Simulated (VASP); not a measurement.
# Pb in VASP: single point with PBE

Aim: the single point of Pb with PBE.

Everything below comes from runs of VASP 6.6.1. Logs are shortened: lines on timing, memory, paths and dates and some standing lists are left out, and cuts for length are marked.

### 1 The cell of the first run

The cell holds a sublattice, 1 atom: a = 4.471 Å, b = 4.471 Å, c = 4.471 Å, α = 60.00°, β = 60.00°, γ = 60.00°.

### 2 Single point, PBE

The input, INCAR:

```
SYSTEM = Pb
PREC = Accurate
ENCUT = 400
EDIFF = 1E-6
ISMEAR = 0
SIGMA = 0.1
LREAL = .FALSE.
LASPH = .TRUE.
NELM = 120
ALGO = Normal
ISIF = 2
LWAVE = .FALSE.
LCHARG = .FALSE.
GGA = PE
NBANDS = 13
GGA_COMPAT = .FALSE.
```

The input, KPOINTS:

```
regular mesh
0
G
  10 10 10
  0 0 0
```

The input, POSCAR:

```
Pb
1.0
    0.0000000000      3.1612433100      3.1612433100
    3.1612433100      0.0000000000      3.1612433100
    3.1612433100      3.1612433100      0.0000000000
Pb
1
Direct
    0.0000000000      0.0000000000      0.0000000000
```

Potentials or basis: VASP PAW PBE potentials, release 64 (Pb_d).

The run is started by

```sh
$ cat potpaw_PBE.64/Pb_d/POTCAR > POTCAR
$ mpirun -np 1 vasp_std > vasp.out
```

OUTCAR:

```text
SYSTEM = Pb
   PREC = Accurate
   ENCUT = 400
   EDIFF = 1E-6
   ISMEAR = 0
   LREAL = .FALSE.
   LASPH = .TRUE.
   NELM = 120
   ISIF = 2
   GGA = PE

 ion  position               nearest neighbor table
   1  0.000  0.000  0.000-

  LATTYP: Found a face centered cubic cell.
 ALAT       =     6.3224866200

  Lattice vectors:

 A1 = (   0.0000000000,   3.1612433100,   3.1612433100)
 A2 = (   3.1612433100,   0.0000000000,   3.1612433100)
 A3 = (   3.1612433100,   3.1612433100,   0.0000000000)

Analysis of symmetry for initial positions (statically):
=====================================================================
 Subroutine PRICEL returns:
 Original cell was already a primitive cell.

 Routine SETGRP: Setting up the symmetry group for a
 face centered cubic supercell.

 Subroutine GETGRP returns: Found 48 space group operations
 (whereof 48 operations were pure point group operations)
 out of a pool of 48 trial point group operations.

The static configuration has the point symmetry O_h .

Analysis of symmetry for dynamics (positions and initial velocities):
=====================================================================
 Subroutine PRICEL returns:
 Original cell was already a primitive cell.

 Routine SETGRP: Setting up the symmetry group for a
 face centered cubic supercell.

 Subroutine GETGRP returns: Found 48 space group operations
 (whereof 48 operations were pure point group operations)
 out of a pool of 48 trial point group operations.

The dynamic configuration has the point symmetry O_h .

 Subroutine INISYM returns: Found 48 space group operations
 (whereof 48 operations are pure point group operations),
 and found     1 'primitive' translations

----------------------------------------------------------------------------------------

                                     Primitive cell

  volume of cell :      63.1835

  direct lattice vectors                    reciprocal lattice vectors
     0.000000000  3.161243310  3.161243310    -0.158165617  0.158165617  0.158165617
     3.161243310  0.000000000  3.161243310     0.158165617 -0.158165617  0.158165617
     3.161243310  3.161243310  0.000000000     0.158165617  0.158165617 -0.158165617

  length of vectors
     4.470673163  4.470673163  4.470673163     0.273950885  0.273950885  0.273950885

  position of ions in fractional coordinates (direct lattice)
     0.000000000  0.000000000  0.000000000

  ion indices of the primitive-cell ions
   primitive index   ion index
                 1           1

----------------------------------------------------------------------------------------

 KPOINTS: regular mesh

Automatic generation of k-mesh.
 Grid dimensions read from file:
 generate k-points for:   10   10   10

 Generating k-lattice:

  Cartesian coordinates                     Fractional coordinates (reciprocal lattice)
    -0.015816562  0.015816562  0.015816562     0.100000000  0.000000000  0.000000000
     0.015816562 -0.015816562  0.015816562     0.000000000  0.100000000  0.000000000
     0.015816562  0.015816562 -0.015816562     0.000000000  0.000000000  0.100000000

  Length of vectors
     0.027395089  0.027395089  0.027395089

  Shift w.r.t. Gamma in fractional coordinates (k-lattice)
     0.000000000  0.000000000  0.000000000

 Subroutine IBZKPT returns following result:
 ===========================================

 Found     47 irreducible k-points:

 Following reciprocal coordinates:
            Coordinates               Weight
  0.000000  0.000000  0.000000      1.000000
  0.100000  0.000000  0.000000      8.000000
  0.200000  0.000000  0.000000      8.000000
  0.300000  0.000000  0.000000      8.000000
  0.400000  0.000000  0.000000      8.000000
  0.500000  0.000000  0.000000      4.000000
[... 16 lines left out ...]
  0.300000  0.300000  0.000000      6.000000
  0.400000  0.300000  0.000000     24.000000
 [... further k-points ...]
   k-points           NKPTS =     47   k-points in BZ     NKDIM =     47   number of bands    NBANDS=     13
   number of dos      NEDOS =    301   number of ions     NIONS =      1
   total plane-waves  NPLWV =  27000
   dimension x,y,z NGX =    30 NGY =   30 NGZ =   30
   dimension x,y,z NGXF=    60 NGYF=   60 NGZF=   60
   ions per type =               1
   NGX,Y,Z   is equivalent  to a cutoff of  11.16, 11.16, 11.16 a.u.
   NGXF,Y,Z  is equivalent  to a cutoff of  22.31, 22.31, 22.31 a.u.
 SYSTEM =  Pb
   PREC   = accura    normal or accurate (medium, high low for compatibility)
   ISTART =      0    job   : 0-new  1-cont  2-samecut
   ICHARG =      2    charge: 1-file 2-atom 10-const
   ISPIN  =      1    spin polarized calculation?
   LNONCOLLINEAR =      F non collinear calculations
   LSORBIT =      F    spin-orbit coupling
   LASPH  =      T    aspherical Exc in radial PAW
   ENCUT  =  400.0 eV  29.40 Ry    5.42 a.u.   7.29  7.29  7.29*2*pi/ulx,y,z
   NELM   =    120;   NELMIN=  2; NELMDL= -5     # of ELM steps
   EDIFF  = 0.1E-05   stopping-criterion for ELM
   LREAL  =      F    real-space projection
   EDIFFG = 0.1E-04   stopping-criterion for IOM
   NSW    =      0    number of steps for IOM
   IBRION =     -1    ionic relax: 0-MD 1-quasi-New 2-CG
   NFREE  =      0    steps in history (QN), initial steepest desc. (CG)
   ISIF   =      2    stress and relaxation
   ISYM   =      2    0-nonsym 1-usesym 2-fastsym
   POTIM  = 0.5000    time-step for ionic-motion
   TEBEG  =    0.0;   TEEND  =   0.0 temperature during run
   PSTRESS=    0.0 pullay stress
   NELECT =      14.0000    total number of electrons
   NUPDOWN=      -1.0000    fix difference up-down
   EMIN   =  10.00;   EMAX   =-10.00  energy-range for DOS
   EFERMI =   0.00;   METHOD = LEGACY
   ISMEAR =     0;   SIGMA  =   0.10  broadening in eV -4-tet -1-fermi 0-gaus
   EFERMI_NEDOS =   21; number of points for ismear=-14 and -15
   IALGO  =     38    algorithm
   IMIX   =      4    mixing-type and parameters
     AMIX     =   0.40;   BMIX     =  1.00
     AMIX_MAG =   1.60;   BMIX_MAG =  1.00
  volume/ion in A,a.u.               =      63.18       426.38
  Fermi-wavevector in a.u.,A,eV,Ry     =   0.990641  1.872040 13.352341  0.981369
  Thomas-Fermi vector in A             =   2.122326
   LORBIT       =      0    0 simple, 1 ext, 2 COOP (PROOUT), +10 PAW based schemes
   GGA     = PE    functional components
   LHFCALC =     F    Hartree Fock is set to
   AEXX    =    0.0000 exact exchange contribution
   IVDW    =     0    specifies the selected vdW correction
   LEPSILON=     F    determine dielectric tensor
   LRPA    =     F    only Hartree local field effects (RPA)
 non-spin polarized calculation
 Gauss-broadening in eV      SIGMA  =   0.10
  energy-cutoff  :      400.00
  volume of cell :       63.18
 maximum number of plane-waves:      1167
 NGX is ok and might be reduce to    30
   NGX = 15   NGY = 15   NGZ = 15

 number of electron      13.9999997 magnetization

 Free energy of the ion-electron system (eV)
  ---------------------------------------------------
  ext. energy  EPLUGINS =         0.00000000
  ---------------------------------------------------
  free energy    TOTEN  =        -2.53977554 eV

  energy without entropy =       -2.53429871  energy(sigma->0) =       -2.53703712

 E-fermi :   1.5665     XC(G=0):  -7.1566

 val. band max:        1.5467942022   @ k =  -0.4000   0.4000   0.0000
 cond. band min:       1.6073914120   @ k =  -0.4000   0.4000   0.2000
 fundamental gap:      0.0605972098
 Fermi energy:         1.5664897678

 k-point     1 :       0.0000    0.0000    0.0000
  band No.  band energies     occupation
      1     -15.7648      2.00000
      2     -15.7648      2.00000
      3     -15.7648      2.00000
      4     -15.7547      2.00000
      5     -15.7547      2.00000
      6      -7.3638      2.00000
      7       4.4868      0.00000
      8       4.4868      0.00000
      9       4.4868      0.00000
     10       5.8636      0.00000
     11       9.9455      0.00000
     12       9.9455      0.00000
     13       9.9457      0.00000

 k-point     2 :       0.1000    0.0000    0.0000
  band No.  band energies     occupation
      1     -15.7644      2.00000
      2     -15.7637      2.00000
      3     -15.7637      2.00000
      4     -15.7546      2.00000
      5     -15.7546      2.00000
      6      -7.2980      2.00000
      7       3.5094      0.00000
      8       4.4159      0.00000
      9       4.4159      0.00000
     10       6.6475      0.00000
     11       9.1637      0.00000
     12      10.1000      0.00000
     13      10.1000      0.00000

 k-point     3 :       0.2000    0.0000    0.0000
  band No.  band energies     occupation
      1     -15.7635      2.00000
      2     -15.7621      2.00000
      3     -15.7621      2.00000
      4     -15.7528      2.00000
      5     -15.7528      2.00000
      6      -7.1140      2.00000
      7       2.1365      0.00000
      8       4.2455      0.00000
      9       4.2455      0.00000
     10       7.0828      0.00000
     11       9.4877      0.00000
     12      10.1976      0.00000
     13      10.1976      0.00000
[... 305 lines left out ...]
 k-point    23 :       0.3000    0.3000    0.0000
  band No.  band energies     occupation
      1     -15.7717      2.00000
      2     -15.7621      2.00000
      3     -15.7477      2.00000
      4     -15.7477      2.00000
      5     -15.7476      2.00000
      6      -6.6876      2.00000
      7       1.2218      2.00000
      8       3.1281      0.00000
      9       3.1281      0.00000
     10       6.7136      0.00000
     11       7.1417      0.00000
     12      11.4261      0.00000
     13      12.5211      0.00000

 k-point    24 :       0.4000    0.3000    0.0000
  band No.  band energies     occupation
      1     -15.7716      2.00000
      2     -15.7631      2.00000
      3     -15.7485      2.00000
      4     -15.7449      2.00000
      5     -15.7426      2.00000
      6      -6.4983      2.00000
      7       0.7733      2.00000
      8       2.6719      0.00000
      9       2.9688      0.00000
     10       6.4210      0.00000
     11       7.3099      0.00000
     12      11.5038      0.00000
     13      12.5021      0.00000

 [... further k-points ...]

------------------------ aborting loop because EDIFF is reached ----------------------------------------

  FORCE on cell =-STRESS in cart. coord.  units (eV):
  Direction    XX          YY          ZZ          XY          YZ          ZX
  --------------------------------------------------------------------------------------
  -------------------------------------------------------------------------------------
  Total       -2.2040987     -2.2040987     -2.2040987      0.0000000      0.0000000      0.0000000
  in kB      -55.8904812    -55.8904812    -55.8904812      0.0000000      0.0000000      0.0000000
  external PRESSURE =     -55.8904812 kB  Pullay stress =       0.0000000 kB

 VOLUME and BASIS-vectors are now :
 -----------------------------------------------------------------------------
  energy-cutoff  :      400.00
  volume of cell :       63.18
      direct lattice vectors                 reciprocal lattice vectors
     0.000000000  3.161243310  3.161243310    -0.158165617  0.158165617  0.158165617
     3.161243310  0.000000000  3.161243310     0.158165617 -0.158165617  0.158165617
     3.161243310  3.161243310  0.000000000     0.158165617  0.158165617 -0.158165617

 POSITION                                       TOTAL-FORCE (eV/Angst)
 -----------------------------------------------------------------------------------
      0.00000      0.00000      0.00000         0.000000      0.000000     -0.000000
 -----------------------------------------------------------------------------------
    total drift:                               -0.000000      0.000000      0.000000

  FREE ENERGIE OF THE ION-ELECTRON SYSTEM (eV)
  ---------------------------------------------------
  free  energy   TOTEN  =        -2.5397755394 eV

  energy  without entropy=       -2.5342987080  energy(sigma->0) =       -2.53703712
```

Run time: 29 s. Hardware: 1 thread of Intel Xeon Platinum 8259CL at 2.50GHz (Skylake/Cascade Lake), shared host; peak memory 0.17 GiB.

Results:

| Item | Value |
| --- | --- |
| Free energy | -2.5398 eV |
| Pressure | -5.6 GPa |
| Band gap on the k mesh | zero (bands 7 and 8 overlap by 3.49 eV) |

Caveat: spin-orbit coupling is left out, which moves the levels of the heavy elements.

The gap in the log of VASP goes by the Fermi energy; the results here count the filled bands.